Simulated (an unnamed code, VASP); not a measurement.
## K: VASP beside the unnamed code

INCAR

```
  PREC = Accurate
  ENCUT = 520
  EDIFF = 1E-7
  ISMEAR = 0
  SIGMA = 0.1
  LREAL = False
  LASPH = True
  NELM = 60
  ALGO = Fast
  ISIF = 2
  LWAVE = False
  LCHARG = False
  GGA = PS
  NBANDS = 16
```

KPOINTS

```
Automatic mesh
0
Gamma
  10 10 6
```

File POSCAR:

```
K
1.0
    2.4459344869     -3.9970557955      0.0135190189
    2.4459344869      3.9970557955     -0.0135190189
    0.0000000000     -0.0260914054      7.7261025858
K
2
Direct
    0.8308882443      0.1691117557      0.2659789188
    0.1691117557      0.8308882443      0.7340210812
```

Input for the unnamed code:

```yaml
crystal:
  lattice:
    - [2.4459344869, -3.9970557955, 0.0135190189]
    - [2.4459344869, 3.9970557955, -0.0135190189]
    - [0.0, -0.0260914054, 7.7261025858]
  atoms:
    - { symbol: K, position: [0.8308882443, 0.1691117557, 0.2659789188] }
    - { symbol: K, position: [0.1691117557, 0.8308882443, 0.7340210812] }
basis:
  ecutwfc: 420
kpoints:
  mp_grid: { grid: [10, 10, 6] }
hamiltonian:
  xc: pbesol
scf:
  occupations: { method: gaussian, width: 0.1 }
output:
  forces: true
  stress: true
  eigenvalues: true
```

Alike in both runs: task single point; functional PBEsol; k mesh 10 × 10 × 6; occupations gaussian, width 0.1 eV; no spin polarisation.

|  | VASP | unnamed code |
| --- | --- | --- |
| version | VASP 6.6.1 | unnamed code |
| potentials or method | VASP PAW PBE potentials, release 64 (K_sv), cutoff 520 eV | scalar-relativistic, plane waves, PAW |
| valence electrons in the cell | 18 | 18 |

|  | VASP | unnamed code | unnamed code less VASP |
| --- | --- | --- | --- |
| gap on the k mesh at the Fermi level (eV) | none | none | - |
| pressure (GPa) | -0.2 | -0.2 | +0.01 |
| traceless stress, the component that is largest in VASP (GPa) | -0.10 | -0.10 | 0.000 |
| rms of the force components (eV/Å) | 0.054 | 0.055 | +0.0005 |

VASP's potentials were made for PBE, not for PBEsol. Atom by atom the forces differ by 0.001 eV/Å (rms over components). A gap of «none» marks a metal or a gap that the smearing closes.

Run times:

|  | VASP | unnamed code |
| --- | --- | --- |
| wall time | not given | 15 s |
| run on | 1 core | 1 thread |
| processor | Intel Xeon 8259CL | not recorded |
| launch command | `mpirun -np 1 vasp_std > vasp.out` | `dft run input.yaml --threads 1 --pin off --max-ram 1331MiB --backend cpu --events-out ev --progress --plain --runs-dir out` |

Each run was timed once on a shared host, so it is rough. A time includes anything else that the run computed. The unnamed code was a development build.
